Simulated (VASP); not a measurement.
# VO2 (P4_2/mnm) in VASP: a series of runs

The runs below take VO2 through single point, relaxation of cell and atoms, with LDA.

Everything below comes from runs of VASP 6.6.1. Logs are shortened: lines on timing, memory, paths and dates and some standing lists are left out, and cuts for length are marked.

## Step 1: The cell of the first run

The structure is tetragonal, space group P4_2/mnm (No. 136). Conventional cell: a = 4.509 Å, b = 4.509 Å, c = 2.757 Å, α = 90.00°, β = 90.00°, γ = 90.00°. V (site symmetry mmm) has 6 O at 1.89 to 1.90 Å within 2.5 Å. O (site symmetry m2m) has 3 V at 1.89 to 1.90 Å and 11 O at 2.58 to 2.76 Å within 2.8 Å.

## Step 2: Single point, LDA, collinear spin, ferromagnetic start

Contents of INCAR:

```
  ALGO = Normal
  EDIFF = 1E-6
  ENCUT = 600
  GGA_COMPAT = F
  ISIF = 2
  ISMEAR = 0
  ISPIN = 2
  LASPH = T
  LCHARG = F
  LMAXMIX = 4
  LORBIT = 11
  LREAL = F
  LWAVE = F
  MAGMOM = 0.82 0.82 0 0 0 0
  NBANDS = 38
  NELM = 200
  PREC = Accurate
  SIGMA = 0.1
```

Contents of KPOINTS:

```
k-points
0
Gamma
  4 4 8
```

Contents of POSCAR:

```
VO2
1.0
    4.5087853889      0.0000000000      0.0000000000
    0.0000000000      4.5087853889      0.0000000000
    0.0000000000      0.0000000000      2.7571400954
V O
2 4
Direct
    0.0000000000      0.0000000000      0.0000000000
    0.5000000000      0.5000000000      0.5000000000
    0.2975943663      0.2975943663      0.0000000000
    0.2024056337      0.7975943663      0.5000000000
    0.7024056337      0.7024056337      0.0000000000
    0.7975943663      0.2024056337      0.5000000000
```

Potentials or basis: VASP PAW LDA potentials, release 64 (V_sv, O).

Started as:

```console
$ cat potpaw_LDA.64/V_sv/POTCAR potpaw_LDA.64/O/POTCAR > POTCAR
$ mpirun -np 1 vasp_std > vasp.out
```

OUTCAR:

```text
EDIFF = 1E-6
   ENCUT = 600
   ISIF = 2
   ISMEAR = 0
   ISPIN = 2
   LASPH = T
   LORBIT = 11
   LREAL = F
   NELM = 200
   PREC = Accurate

 ion  position               nearest neighbor table
   1  0.000  0.000  0.000-   4 1.89   6 1.89   4 1.89   6 1.89   5 1.90   3 1.90
   2  0.500  0.500  0.500-   3 1.89   5 1.89   3 1.89   5 1.89   4 1.90   6 1.90
   3  0.298  0.298  0.000-   2 1.89   2 1.89   1 1.90
   4  0.202  0.798  0.500-   1 1.89   1 1.89   2 1.90
   5  0.702  0.702  0.000-   2 1.89   2 1.89   1 1.90
   6  0.798  0.202  0.500-   1 1.89   1 1.89   2 1.90

  LATTYP: Found a simple tetragonal cell.
 ALAT       =     4.5087853889
 C/A-ratio  =     0.6115039545

  Lattice vectors:

 A1 = (   4.5087853889,   0.0000000000,   0.0000000000)
 A2 = (   0.0000000000,   4.5087853889,   0.0000000000)
 A3 = (   0.0000000000,   0.0000000000,   2.7571400954)

Analysis of symmetry for initial positions (statically):
=====================================================================
 Subroutine PRICEL returns:
 Original cell was already a primitive cell.

 Routine SETGRP: Setting up the symmetry group for a
 simple tetragonal supercell.

 Subroutine GETGRP returns: Found 16 space group operations
 (whereof  8 operations were pure point group operations)
 out of a pool of 16 trial point group operations.

The static configuration has the point symmetry D_2h.
 The point group associated with its full space group is D_4h.

Analysis of symmetry for dynamics (positions and initial velocities):
=====================================================================
 Subroutine PRICEL returns:
 Original cell was already a primitive cell.

 Routine SETGRP: Setting up the symmetry group for a
 simple tetragonal supercell.

 Subroutine GETGRP returns: Found 16 space group operations
 (whereof  8 operations were pure point group operations)
 out of a pool of 16 trial point group operations.

The dynamic configuration has the point symmetry D_2h.
 The point group associated with its full space group is D_4h.

Analysis of structural, dynamic, and magnetic symmetry:
=====================================================================
 Subroutine PRICEL returns:
 Original cell was already a primitive cell.

 Routine SETGRP: Setting up the symmetry group for a
 simple tetragonal supercell.

 Subroutine GETGRP returns: Found 16 space group operations
 (whereof  8 operations were pure point group operations)
 out of a pool of 16 trial point group operations.

The overall configuration has the point symmetry D_2h.
[... 143 lines left out ...]
 maximum number of plane-waves:      1900
   NGX = 19   NGY = 19   NGZ = 11

 number of electron      49.9999999 magnetization       0.6300720

 Free energy of the ion-electron system (eV)
  ---------------------------------------------------
  ext. energy  EPLUGINS =         0.00000000
  ---------------------------------------------------
  free energy    TOTEN  =       -57.46007959 eV

  energy without entropy =      -57.43738663  energy(sigma->0) =      -57.44873311

 E-fermi :   6.7979     XC(G=0): -12.6484

 val. band max:        6.7931608291   @ k =   0.5000   0.5000   0.0000
 cond. band min:       6.8016860090   @ k =   0.0000   0.0000   0.2500
 fundamental gap:      0.0085251799
 Fermi energy:         6.7979252560

 spin component 1

 k-point     1 :       0.0000    0.0000    0.0000
  band No.  band energies     occupation
      1     -58.2340      1.00000
      2     -58.2209      1.00000
      3     -32.5385      1.00000
      4     -32.5385      1.00000
      5     -32.4700      1.00000
      6     -32.4456      1.00000
[... 949 lines left out ...]
     36      17.3156      0.00000
     37      19.4023      0.00000

 [... further k-points ...]

 spin component 2

 k-point     1 :       0.0000    0.0000    0.0000
  band No.  band energies     occupation
      1     -57.9410      1.00000
      2     -57.9277      1.00000
      3     -32.2637      1.00000
      4     -32.2637      1.00000
      5     -32.1860      1.00000
      6     -32.1611      1.00000
[... 949 lines left out ...]
     36      17.3425      0.00000
     37      19.4754      0.00000

 [... further k-points ...]

 [bands above 37 left out]

------------------------ aborting loop because EDIFF is reached ----------------------------------------

  FORCE on cell =-STRESS in cart. coord.  units (eV):
  Direction    XX          YY          ZZ          XY          YZ          ZX
  --------------------------------------------------------------------------------------
  -------------------------------------------------------------------------------------
  Total        0.2271634      0.2271634     -1.0302347      0.0000000      0.0000000      0.0000000
  in kB        6.4933817      6.4933817    -29.4488800      0.0000000      0.0000000      0.0000000
  external PRESSURE =      -5.4873722 kB  Pullay stress =       0.0000000 kB

 VOLUME and BASIS-vectors are now :
 -----------------------------------------------------------------------------
  energy-cutoff  :      600.00
  volume of cell :       56.05
      direct lattice vectors                 reciprocal lattice vectors
     4.508785389  0.000000000  0.000000000     0.221789221  0.000000000  0.000000000
     0.000000000  4.508785389  0.000000000     0.000000000  0.221789221  0.000000000
     0.000000000  0.000000000  2.757140095     0.000000000  0.000000000  0.362694664

 POSITION                                       TOTAL-FORCE (eV/Angst)
 -----------------------------------------------------------------------------------
      0.00000      0.00000      0.00000        -0.000000     -0.000000      0.000000
      2.25439      2.25439      1.37857        -0.000000     -0.000000      0.000000
      1.34179      1.34179      0.00000         0.028360      0.028360      0.000000
      0.91260      3.59618      1.37857        -0.028360      0.028360      0.000000
      3.16700      3.16700      0.00000        -0.028360     -0.028360     -0.000000
      3.59618      0.91260      1.37857         0.028360     -0.028360     -0.000000
 -----------------------------------------------------------------------------------
    total drift:                                0.000000      0.000000      0.000000

  FREE ENERGIE OF THE ION-ELECTRON SYSTEM (eV)
  ---------------------------------------------------
  free  energy   TOTEN  =       -57.4600795948 eV

  energy  without entropy=      -57.4373866290  energy(sigma->0) =      -57.44873311

 total charge

# of ion       s       p       d       tot
------------------------------------------
    1        2.308   6.385   3.026  11.719
    2        2.308   6.385   3.026  11.719
    3        1.560   3.479   0.000   5.039
    4        1.560   3.479   0.000   5.039
    5        1.560   3.479   0.000   5.039
    6        1.560   3.479   0.000   5.039
--------------------------------------------------
tot         10.858  26.684   6.052  43.593

 magnetization (x)

# of ion       s       p       d       tot
------------------------------------------
    1        0.003   0.004   0.297   0.304
    2        0.003   0.004   0.297   0.304
    3       -0.001  -0.004   0.000  -0.005
    4       -0.001  -0.004   0.000  -0.005
    5       -0.001  -0.004   0.000  -0.005
    6       -0.001  -0.004   0.000  -0.005
--------------------------------------------------
tot          0.004  -0.010   0.594   0.588
```

OSZICAR:

```text
N       E                     dE             d eps       ncg     rms          rms(c)
DAV:   1     0.666440572301E+03    0.66644E+03   -0.28895E+04  4560   0.160E+03
DAV:   2    -0.220310547416E+02   -0.68847E+03   -0.64075E+03  4778   0.494E+02
DAV:   3    -0.729179011107E+02   -0.50887E+02   -0.50090E+02  5166   0.146E+02
DAV:   4    -0.736028390092E+02   -0.68494E+00   -0.68409E+00  5058   0.180E+01
[... 10 lines left out ...]
DAV:  15    -0.574600388348E+02   -0.25442E-04   -0.16796E-05  4460   0.313E-02    0.469E-02
DAV:  16    -0.574600766769E+02   -0.37842E-04   -0.43847E-05  5298   0.676E-02    0.343E-02
DAV:  17    -0.574600823498E+02   -0.56728E-05   -0.28937E-05  5326   0.536E-02    0.221E-02
DAV:  18    -0.574600795162E+02    0.28336E-05   -0.10369E-05  4906   0.342E-02    0.660E-03
DAV:  19    -0.574600795948E+02   -0.78590E-07   -0.16000E-06  3128   0.119E-02
   1 F= -.57460080E+02 E0= -.57448733E+02  d E =-.226930E-01  mag=     0.6291
```

stdout:

```text
POSCAR found type information on POSCAR V O
 POSCAR found :  2 types and       6 ions
 scaLAPACK will be used
 LDA part: xc-table for (Slater(with rela. corr.)+CA(PZ))
 , standard interpolation
 POSCAR, INCAR and KPOINTS ok, starting setup
 FFT: planning ... GRIDC
 FFT: planning ... GRID_SOFT
 FFT: planning ... GRID
 WAVECAR not read
 entering main loop
```

Run time: 2.9 min. Hardware: 1 thread of Intel Xeon 6975P-C (Granite Rapids), shared host; peak memory 0.23 GiB.

What came out:

- Free energy: -57.4601 eV
- Pressure: -0.5 GPa
- Largest force: 0.040 eV/Å
- Net moment: 0.63 μB per cell
- Site moments: V +0.30; O -0.01 μB
- Valence electrons inside the program's atomic spheres: V 11.72; O 5.04

Forces in eV/Å, atoms in the order of the input:
```
V    0.000  0.000  0.000
V    0.000  0.000  0.000
O    0.028  0.028  0.000
O   -0.028  0.028  0.000
O   -0.028 -0.028  0.000
O    0.028 -0.028  0.000
```

Caveat: a moment this small can come from the mesh or the smearing; semilocal functionals often make such compounds metallic where correlation or magnetic order opens a gap, which also shifts bond lengths. With open d or f shells a metallic result of LDA can be an artefact of self-interaction; +U or a hybrid may open a gap.

## Step 3: Relaxation of cell and atoms, LDA, collinear spin, ferromagnetic start

This run uses another cell than the first one, of 9.81 Å³/atom.

Contents of INCAR:

```
  PREC = Accurate
  ENCUT = 600
  EDIFF = 1E-7
  ISMEAR = 0
  SIGMA = 0.1
  LREAL = False
  LASPH = True
  NELM = 200
  ALGO = Normal
  ISIF = 3
  LWAVE = False
  LCHARG = False
  ISPIN = 2
  MAGMOM = 0.82 0.82 0 0 0 0
  LORBIT = 11
  LMAXMIX = 4
  GGA = CA
  IBRION = 2
  NSW = 100
  EDIFFG = -0.05
  GGA_COMPAT = False
  NELMIN = 4
```

Contents of KPOINTS:

```
regular mesh
0
Gamma
  4 4 8
```

Contents of POSCAR:

```
VO2
1.0
    4.5300000000      0.0000000000      0.0000000000
    0.0000000000      4.5300000000      0.0000000000
    0.0000000000      0.0000000000      2.8690000000
V O
2 4
Direct
    0.0000000000      0.0000000000      0.0000000000
    0.5000000000      0.5000000000      0.5000000000
    0.3050000000      0.3050000000      0.0000000000
    0.1950000000      0.8050000000      0.5000000000
    0.6950000000      0.6950000000      0.0000000000
    0.8050000000      0.1950000000      0.5000000000
```

Potentials or basis: VASP PAW LDA potentials, release 64 (V_sv, O).

Started as:

```console
$ cat potpaw_LDA.64/V_sv/POTCAR potpaw_LDA.64/O/POTCAR > POTCAR
$ mpirun -np 1 vasp_std > vasp.out
```

It took 16 min on 1 thread of Intel Xeon 6975P-C (Granite Rapids), shared host; peak memory 0.24 GiB.

It converged, with:

| Item | Value |
| --- | --- |
| Free energy | -57.4766 eV |
| Relaxed volume | 9.32 Å³/atom |
| Relaxed cell | a = 4.527 Å, b = 4.527 Å, c = 2.729 Å, α = 90.00°, β = 90.00°, γ = 90.00° |
| Space group after relaxing (to 0.1 Å) | P4_2/mnm (No. 136) |
| Energy gained by relaxing | 29.0 meV/atom |
| Ionic steps | 10 |
| Pressure after relaxing | 0.0 GPa |
| Largest force after relaxing | 0.011 eV/Å |
| Net moment | 0.45 μB per cell |
| Site moments | V +0.21; O -0.00 μB |
| Valence electrons inside the program's atomic spheres | V 11.73; O 5.04 |

Forces on the atoms (eV/Å):
```
V    0.000  0.000  0.000
V    0.000  0.000  0.000
O   -0.008 -0.008  0.000
O    0.008 -0.008  0.000
O    0.008  0.008  0.000
O   -0.008  0.008  0.000
```

The path:
```tsv
step	energy change (eV)	largest force (eV/Å)	pressure (GPa)	volume (Å³)
1	0.0000	0.4772	-9.84	58.87
2	-0.0499	0.6474	12.97	53.88
3	-0.1076	0.5562	1.33	55.97
4	-0.1086	0.5659	2.57	55.72
5	-0.1653	0.0210	1.29	55.69
6	-0.1680	0.1257	0.97	55.67
7	-0.1735	0.0169	-0.95	56.11
8	-0.1736	0.0296	-0.73	56.06
9	-0.1734	0.0610	0.83	55.79
10	-0.1740	0.0110	-0.02	55.94
```

Final structure:
```cif
data_structure
_symmetry_space_group_name_H-M 'P 1'
_symmetry_Int_Tables_number 1
_cell_length_a 4.5272
_cell_length_b 4.5272
_cell_length_c 2.7293
_cell_angle_alpha 90.000
_cell_angle_beta 90.000
_cell_angle_gamma 90.000
_cell_volume 55.94
loop_
_atom_site_label
_atom_site_type_symbol
_atom_site_fract_x
_atom_site_fract_y
_atom_site_fract_z
_atom_site_occupancy
V1 V 0.00000 0.00000 0.00000 1
V2 V 0.50000 0.50000 0.50000 1
O1 O 0.29722 0.29722 0.00000 1
O2 O 0.20278 0.79722 0.50000 1
O3 O 0.70278 0.70278 0.00000 1
O4 O 0.79722 0.20278 0.50000 1
```

Levels at points of the mesh, in eV from the Fermi level:
Spin up:
```
           k point  band 21  band 22  band 23  band 24  band 25  band 26  band 27  band 28  band 29  band 30
(0.00, 0.00, 0.00)    -2.27    -2.27    -2.20    -1.77    -0.84    -0.82     0.06     0.06     0.07     2.25
(0.50, 0.00, 0.00)    -3.30    -3.30    -2.53    -2.53    -0.15    -0.15     0.71     0.71     1.39     1.39
(0.50, 0.50, 0.00)    -3.18    -3.18    -2.84    -2.84    -0.90    -0.90     0.08     0.08     1.80     1.80
(0.00, 0.00, 0.50)    -4.42    -4.42    -3.45    -3.45     0.72     0.72     1.23     1.23     1.25     1.25
(0.50, 0.00, 0.50)    -4.14    -4.14    -2.89    -2.89    -0.65    -0.65     1.20     1.20     1.60     1.60
(0.50, 0.50, 0.50)    -3.29    -3.29    -2.52    -2.52     0.36     0.36     0.60     0.60     1.24     1.24
```
Spin down:
```csv
k point,band 23,band 24,band 25,band 26,band 27,band 28
"(0.00, 0.00, 0.00)",-2.20,-1.74,-0.64,-0.63,0.23,0.25
"(0.50, 0.00, 0.00)",-2.52,-2.52,0.05,0.05,0.89,0.89
"(0.50, 0.50, 0.00)",-2.84,-2.84,-0.70,-0.70,0.27,0.27
"(0.00, 0.00, 0.50)",-3.43,-3.43,0.88,0.88,1.37,1.37
"(0.50, 0.00, 0.50)",-2.89,-2.89,-0.47,-0.47,1.42,1.42
"(0.50, 0.50, 0.50)",-2.50,-2.50,0.52,0.52,0.75,0.75
```

Caveat: a moment this small can come from the mesh or the smearing; semilocal functionals often make such compounds metallic where correlation or magnetic order opens a gap, which also shifts bond lengths.
